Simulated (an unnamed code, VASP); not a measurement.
# One calculation of Ga2BAs3, two programs

```
Ga B As
1.0
    -1.90014    1.90014    8.06162
     1.90014   -1.90014    8.06162
     1.90014    1.90014   -8.06162
Ga B As
2 1 3
Direct
  0.66667 0.66667 0.00000
  0.33333 0.33333 0.00000
  0.00000 0.00000 0.00000
  0.41667 0.91667 0.50000
  0.08333 0.58333 0.50000
  0.75000 0.25000 0.50000
```

Alike in both runs: task relaxation of cell and atoms; functional PBE; k mesh 6 × 6 × 6; occupations gaussian, width 0.1 eV; no spin polarisation.

|  | VASP | unnamed code |
| --- | --- | --- |
| version | VASP 6.6.1 | unnamed code |
| potentials or method | VASP PAW PBE potentials, release 64 (Ga_d, B, As) | scalar-relativistic, plane waves, PAW |
| plane-wave cutoff (eV) | 600 | 420 |
| valence electrons in the cell | 44 | 74 |

|  | VASP | unnamed code | unnamed code less VASP |
| --- | --- | --- | --- |
| gap on the k mesh at the Fermi level, each at its own relaxed structure (eV) | 0.45 | 0.47 | +0.024 |
| relaxed volume (Å³/atom) | 20.19 | 20.07 | -0.121 |
| relaxed length of the cell vector where the two differ most in proportion (Å) | 8.739 | 8.739 | 0.0000 |

VASP's potentials hold 44 valence electrons a cell and the unnamed code's 74, so a difference there can come from the potentials and not from the codes.

Time and hardware:

- unnamed code: 47 s of wall time on 1 thread of an Intel Xeon 6975P-C (Granite Rapids), started by `dft run input.yaml --threads 1 --pin off --max-ram 2560MiB --backend cpu --events-out ev --progress --plain --runs-dir out`.

Each run was timed once on a host shared with other jobs, which can slow it. The unnamed code's time covers its whole relaxation, of 5 steps. The unnamed code was a development build.
